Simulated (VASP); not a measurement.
# GaAs (P1) in VASP: further runs

GaAs is run at these levels: PBEsol; tasks: single point.

All numbers are computed with VASP 6.6.1; they aren't measurements. Logs are shortened: lines on timing, memory, paths and dates and some standing lists are left out, and cuts for length are marked.

## Step 1: The cell of the first run

The typed cell holds 16 atoms: a = 7.535 Å, b = 7.535 Å, c = 7.535 Å, α = 60.00°, β = 60.00°, γ = 60.00°.

## Step 2: Single point, PBEsol

The input, INCAR:

```
SYSTEM = GaAs
PREC = Accurate ; ENCUT = 520
EDIFF = 1E-6 ; ISMEAR = -1
SIGMA = 0.069 ; LREAL = Auto
LASPH = .True. ; NELM = 80
ALGO = Normal ; ISIF = 2
LWAVE = .False. ; LCHARG = .True.
GGA = PS ; LELF = .True.
LVHAR = .True. ; NBANDS = 86
```

The input, KPOINTS:

```
Automatic mesh
0
Gamma
  2 2 2
  0 0 0
```

The input, POSCAR:

```
GaAs
1.0
    0.0000000000      5.3279940000      5.3279940000
    5.3279940000      0.0000000000      5.3279940000
    5.3279940000      5.3279940000      0.0000000000
Ga As
8 8
Direct
   -0.0027795639      0.0004497941      0.0016641348
   -0.0011846860     -0.0087911135      0.5028680588
   -0.0016726746      0.4984455688     -0.0002550679
    0.0012726178      0.5007835031      0.4996440499
    0.5012898851      0.0022497210      0.0009426625
    0.4974130038      0.0020044129      0.5023277992
    0.4982732713      0.5064459532     -0.0044504555
    0.4915290821      0.5087488837      0.4991030395
    0.2504637768      0.2506980113      0.2510328465
    0.2523554831      0.2475739462      0.7472338557
    0.2507754326      0.7537059914      0.2501232171
    0.2511530606      0.7478968632      0.7519396606
    0.7471166447      0.2513842921      0.2521033244
    0.7494395639      0.2533582996      0.7458817521
    0.7550211205      0.7470162316      0.2477362024
    0.7572120014      0.7426055660      0.7512500953
```

Potentials or basis: VASP PAW PBE potentials, release 64 (Ga_d, As).

On the command line:

```bash
> cat potpaw_PBE.64/Ga_d/POTCAR potpaw_PBE.64/As/POTCAR > POTCAR
> mpirun -np 1 vasp_std > vasp.out
```

OUTCAR:

```text
SYSTEM = GaAs
   PREC = Accurate
   ENCUT = 520
   EDIFF = 1E-6
   ISMEAR = -1
   LREAL = Auto
   LASPH = .True.
   NELM = 80
   ISIF = 2
   GGA = PS

 ion  position               nearest neighbor table
   1  0.997  0.000  0.002-  15 2.64  13 2.67  11 2.67  12 2.68  10 2.68  14 2.68
   2  0.999  0.991  0.503-  16 2.61  11 2.61  12 2.67  13 2.68  14 2.69   9 2.72
   3  0.998  0.498  1.000-  16 2.61  15 2.65  13 2.65  12 2.68  10 2.68   9 2.68
   4  0.001  0.501  0.500-  16 2.63  15 2.65   9 2.66  10 2.66  14 2.66  11 2.68
   5  0.501  0.002  0.001-   9 2.66  11 2.66  14 2.66  15 2.67  10 2.68  16 2.71
   6  0.497  0.002  0.502-  10 2.61   9 2.65  13 2.66  12 2.67  16 2.71  15 2.72
[... 8 lines left out ...]
  15  0.755  0.747  0.248-   1 2.64   3 2.65   4 2.65   5 2.67   8 2.68   6 2.72
  16  0.757  0.743  0.751-   3 2.61   2 2.61   4 2.63   7 2.64   6 2.71   5 2.71

  LATTYP: Found a face centered cubic cell.
 ALAT       =    10.6559880000

  Lattice vectors:

 A1 = (   0.0000000000,   5.3279940000,   5.3279940000)
 A2 = (   5.3279940000,   0.0000000000,   5.3279940000)
 A3 = (   5.3279940000,   5.3279940000,   0.0000000000)

Analysis of symmetry for initial positions (statically):
=====================================================================
 Subroutine PRICEL returns:
 Original cell was already a primitive cell.

 Routine SETGRP: Setting up the symmetry group for a
 face centered cubic supercell.

 Subroutine GETGRP returns: Found  1 space group operations
 (whereof  1 operations were pure point group operations)
 out of a pool of 48 trial point group operations.

The static configuration has the point symmetry C_1 .

Analysis of symmetry for dynamics (positions and initial velocities):
=====================================================================
 Subroutine PRICEL returns:
 Original cell was already a primitive cell.

 Routine SETGRP: Setting up the symmetry group for a
 face centered cubic supercell.

 Subroutine GETGRP returns: Found  1 space group operations
 (whereof  1 operations were pure point group operations)
 out of a pool of 48 trial point group operations.

The dynamic configuration has the point symmetry C_1 .

 Subroutine INISYM returns: Found  1 space group operations
 (whereof  1 operations are pure point group operations),
 and found     1 'primitive' translations

----------------------------------------------------------------------------------------

                                     Primitive cell

  volume of cell :     302.4971

  direct lattice vectors                    reciprocal lattice vectors
     0.000000000  5.327994000  5.327994000    -0.093843950  0.093843950  0.093843950
     5.327994000  0.000000000  5.327994000     0.093843950 -0.093843950  0.093843950
     5.327994000  5.327994000  0.000000000     0.093843950  0.093843950 -0.093843950

  length of vectors
     7.534921375  7.534921375  7.534921375     0.162542489  0.162542489  0.162542489

  position of ions in fractional coordinates (direct lattice)
     0.997220436  0.000449794  0.001664135
     0.998815314  0.991208886  0.502868059
     0.998327325  0.498445569  0.999744932
     0.001272618  0.500783503  0.499644050
     0.501289885  0.002249721  0.000942663
     0.497413004  0.002004413  0.502327799
[... 8 lines left out ...]
     0.755021120  0.747016232  0.247736202
     0.757212001  0.742605566  0.751250095

  ion indices of the primitive-cell ions
   primitive index   ion index
                 1           1
                 2           2
                 3           3
                 4           4
                 5           5
                 6           6
[... 8 lines left out ...]
                15          15
                16          16

----------------------------------------------------------------------------------------

 KPOINTS: Automatic mesh

Automatic generation of k-mesh.
 Grid dimensions read from file:
 generate k-points for:    2    2    2

 Generating k-lattice:

  Cartesian coordinates                     Fractional coordinates (reciprocal lattice)
    -0.046921975  0.046921975  0.046921975     0.500000000  0.000000000  0.000000000
     0.046921975 -0.046921975  0.046921975     0.000000000  0.500000000  0.000000000
     0.046921975  0.046921975 -0.046921975     0.000000000  0.000000000  0.500000000

  Length of vectors
     0.081271244  0.081271244  0.081271244

  Shift w.r.t. Gamma in fractional coordinates (k-lattice)
     0.000000000  0.000000000  0.000000000

 Subroutine IBZKPT returns following result:
 ===========================================

 Found      8 irreducible k-points:

 Following reciprocal coordinates:
            Coordinates               Weight
  0.000000  0.000000  0.000000      1.000000
  0.500000  0.000000  0.000000      1.000000
  0.000000  0.500000  0.000000      1.000000
  0.000000  0.000000  0.500000      1.000000
  0.500000  0.500000  0.500000      1.000000
  0.500000  0.500000  0.000000      1.000000
  0.000000  0.500000  0.500000      1.000000
  0.500000  0.000000  0.500000      1.000000
   k-points           NKPTS =      8   k-points in BZ     NKDIM =      8   number of bands    NBANDS=     86
   number of dos      NEDOS =    301   number of ions     NIONS =     16
   total plane-waves  NPLWV = 175616
   dimension x,y,z NGX =    56 NGY =   56 NGZ =   56
   dimension x,y,z NGXF=   112 NGYF=  112 NGZF=  112
   ions per type =               8   8
   NGX,Y,Z   is equivalent  to a cutoff of  12.36, 12.36, 12.36 a.u.
   NGXF,Y,Z  is equivalent  to a cutoff of  24.71, 24.71, 24.71 a.u.
 SYSTEM =  GaAs
   PREC   = accura    normal or accurate (medium, high low for compatibility)
   ISTART =      0    job   : 0-new  1-cont  2-samecut
   ICHARG =      2    charge: 1-file 2-atom 10-const
   ISPIN  =      1    spin polarized calculation?
   LNONCOLLINEAR =      F non collinear calculations
   LSORBIT =      F    spin-orbit coupling
   LASPH  =      T    aspherical Exc in radial PAW
   ENCUT  =  520.0 eV  38.22 Ry    6.18 a.u.  14.01 14.01 14.01*2*pi/ulx,y,z
   NELM   =     80;   NELMIN=  2; NELMDL= -5     # of ELM steps
   EDIFF  = 0.1E-05   stopping-criterion for ELM
   LREAL  =      T    real-space projection
   EDIFFG = 0.1E-04   stopping-criterion for IOM
   NSW    =      0    number of steps for IOM
[... 5 lines left out ...]
   TEBEG  =    0.0;   TEEND  =   0.0 temperature during run
   PSTRESS=    0.0 pullay stress
   NELECT =     144.0000    total number of electrons
   NUPDOWN=      -1.0000    fix difference up-down
   EMIN   =  10.00;   EMAX   =-10.00  energy-range for DOS
   EFERMI =   0.00;   METHOD = LEGACY
   ISMEAR =    -1;   SIGMA  =   0.07  broadening in eV -4-tet -1-fermi 0-gaus
   EFERMI_NEDOS =   21; number of points for ismear=-14 and -15
   IALGO  =     38    algorithm
   IMIX   =      4    mixing-type and parameters
     AMIX     =   0.40;   BMIX     =  1.00
     AMIX_MAG =   1.60;   BMIX_MAG =  1.00
  volume/ion in A,a.u.               =      18.91       127.58
  Fermi-wavevector in a.u.,A,eV,Ry     =   1.278268  2.415576 22.231501  1.633969
  Thomas-Fermi vector in A             =   2.410820
   LORBIT       =      0    0 simple, 1 ext, 2 COOP (PROOUT), +10 PAW based schemes
   GGA     = PS    functional components
   LHFCALC =     F    Hartree Fock is set to
   AEXX    =    0.0000 exact exchange contribution
   IVDW    =     0    specifies the selected vdW correction
   LEPSILON=     F    determine dielectric tensor
   LRPA    =     F    only Hartree local field effects (RPA)
 non-spin polarized calculation
  energy-cutoff  :      520.00
  volume of cell :      302.50
 maximum number of plane-waves:      8144
   NGX = 29   NGY = 29   NGZ = 29

 number of electron     143.9999963 magnetization

 Free energy of the ion-electron system (eV)
  ---------------------------------------------------
  ext. energy  EPLUGINS =         0.00000000
  ---------------------------------------------------
  free energy    TOTEN  =       -65.11190865 eV

  energy without entropy =      -64.58235923  energy(sigma->0) =      -64.84713394

 E-fermi :   5.4533     XC(G=0): -10.9005

 val. band max:        5.4519151712   @ k =   0.0000   0.5000   0.0000
 cond. band min:       5.4628754236   @ k =   0.5000   0.0000   0.0000
 fundamental gap:      0.0109602524
 Fermi energy:         5.4533251157

 k-point     1 :       0.0000    0.0000    0.0000
  band No.  band energies     occupation
      1      -9.4011      2.00000
      2      -9.3998      2.00000
      3      -9.3977      2.00000
      4      -9.2360      2.00000
      5      -9.2358      2.00000
      6      -9.2329      2.00000
[... 76 lines left out ...]
     83       8.4142      0.00000
     84       8.4193      0.00000

 k-point     2 :       0.5000    0.0000    0.0000
  band No.  band energies     occupation
      1      -9.3246      2.00000
      2      -9.3229      2.00000
      3      -9.3194      2.00000
      4      -9.3129      2.00000
      5      -9.3114      2.00000
      6      -9.3096      2.00000
[... 76 lines left out ...]
     83      10.1416      0.00000
     84      10.1785      0.00000

 k-point     3 :       0.0000    0.5000    0.0000
  band No.  band energies     occupation
      1      -9.3272      2.00000
      2      -9.3244      2.00000
      3      -9.3234      2.00000
      4      -9.3109      2.00000
      5      -9.3080      2.00000
      6      -9.3047      2.00000
[... 76 lines left out ...]
     83      10.1724      0.00000
     84      10.1894      0.00000

 k-point     4 :       0.0000    0.0000    0.5000
  band No.  band energies     occupation
      1      -9.3249      2.00000
      2      -9.3227      2.00000
      3      -9.3183      2.00000
      4      -9.3148      2.00000
      5      -9.3121      2.00000
      6      -9.3076      2.00000
[... 76 lines left out ...]
     83      10.1557      0.00000
     84      10.1652      0.00000

 k-point     5 :       0.5000    0.5000    0.5000
  band No.  band energies     occupation
      1      -9.3244      2.00000
      2      -9.3222      2.00000
      3      -9.3185      2.00000
      4      -9.3134      2.00000
      5      -9.3119      2.00000
      6      -9.3099      2.00000
[... 76 lines left out ...]
     83      10.1520      0.00000
     84      10.1670      0.00000

 k-point     6 :       0.5000    0.5000    0.0000
  band No.  band energies     occupation
      1      -9.3447      2.00000
      2      -9.3434      2.00000
      3      -9.2877      2.00000
      4      -9.2818      2.00000
      5      -9.2625      2.00000
      6      -9.2596      2.00000
[... 76 lines left out ...]
     83       9.5825      0.00000
     84       9.6057      0.00000

 k-point     7 :       0.0000    0.5000    0.5000
  band No.  band energies     occupation
      1      -9.3463      2.00000
      2      -9.3420      2.00000
      3      -9.2865      2.00000
      4      -9.2792      2.00000
      5      -9.2620      2.00000
      6      -9.2592      2.00000
[... 76 lines left out ...]
     83       9.5572      0.00000
     84       9.5873      0.00000

 k-point     8 :       0.5000    0.0000    0.5000
  band No.  band energies     occupation
      1      -9.3458      2.00000
      2      -9.3423      2.00000
      3      -9.2867      2.00000
      4      -9.2786      2.00000
      5      -9.2629      2.00000
      6      -9.2596      2.00000
[... 76 lines left out ...]
     83       9.5502      0.00000
     84       9.5828      0.00000
 [bands above 84 left out]

------------------------ aborting loop because EDIFF is reached ----------------------------------------

  FORCE on cell =-STRESS in cart. coord.  units (eV):
  Direction    XX          YY          ZZ          XY          YZ          ZX
  --------------------------------------------------------------------------------------
  -------------------------------------------------------------------------------------
  Total        2.2806858      2.2105145      2.2442566      0.1494738     -0.0230607      0.0269734
  in kB       12.0796645     11.7080018     11.8867170      0.7916888     -0.1221410      0.1428645
  external PRESSURE =      11.8914611 kB  Pullay stress =       0.0000000 kB

 VOLUME and BASIS-vectors are now :
 -----------------------------------------------------------------------------
  energy-cutoff  :      520.00
  volume of cell :      302.50
      direct lattice vectors                 reciprocal lattice vectors
     0.000000000  5.327994000  5.327994000    -0.093843950  0.093843950  0.093843950
     5.327994000  0.000000000  5.327994000     0.093843950 -0.093843950  0.093843950
     5.327994000  5.327994000  0.000000000     0.093843950  0.093843950 -0.093843950

 POSITION                                       TOTAL-FORCE (eV/Angst)
 -----------------------------------------------------------------------------------
      0.01126      5.32205      5.31558        -0.037301      0.019277      0.029463
      7.96043      8.00096     10.60284         0.083339      0.040885      0.064709
      7.98235     10.64572      7.97480        -0.055297      0.094822      0.013173
      5.33027      2.66888      2.67495        -0.078278      0.006408     -0.011277
      0.01701      2.67589      2.68286        -0.022537      0.021010      0.028458
      2.68708      5.32661      2.66089        -0.082281      0.015860      0.028786
[... 8 lines left out ...]
      5.30003      5.34268      8.00285        -0.026901      0.024756      0.100322
      7.95925      8.03708      7.99102        -0.253405      0.277817     -0.064559
 -----------------------------------------------------------------------------------
    total drift:                               -0.002927      0.000093      0.010170

  FREE ENERGIE OF THE ION-ELECTRON SYSTEM (eV)
  ---------------------------------------------------
  free  energy   TOTEN  =       -65.1119086522 eV

  energy  without entropy=      -64.5823592327  energy(sigma->0) =      -64.84713394
```

Wall time 10 min (1 thread of AMD EPYC 7R13 (Zen 3), shared host); peak memory 0.46 GiB.

Results:

```yaml
Free_energy: -65.1119 eV
Pressure: 1.2 GPa
Largest_force: 0.382 eV/Å
Band_gap_on_the_k_mesh: zero (band 72 reaches 5.68 eV, above the bottom of band 73 at 5.38 eV)
```

Forces in eV/Å, atoms in the order of the input:
```
Ga  -0.037  0.019  0.029
Ga   0.083  0.041  0.065
Ga  -0.055  0.095  0.013
Ga  -0.078  0.006 -0.011
Ga  -0.023  0.021  0.028
Ga  -0.082  0.016  0.029
Ga   0.009  0.084 -0.002
Ga  -0.082  0.076  0.012
As   0.205 -0.108  0.027
As  -0.037 -0.116 -0.099
As   0.229  0.032  0.148
As   0.008  0.033 -0.071
As   0.192 -0.198 -0.164
As  -0.052 -0.304 -0.040
As  -0.027  0.025  0.100
As  -0.253  0.278 -0.065
```

Stress tensor (GPa, compression positive):
```
 1.21  0.08  0.01
 0.08  1.17 -0.01
 0.01 -0.01  1.19
```

Caveat: the k points lie up to 0.51 Å⁻¹ apart; the PAW data sets were made with another functional, which shifts forces and pressure a little.

(Continued in part 2 of 2.)
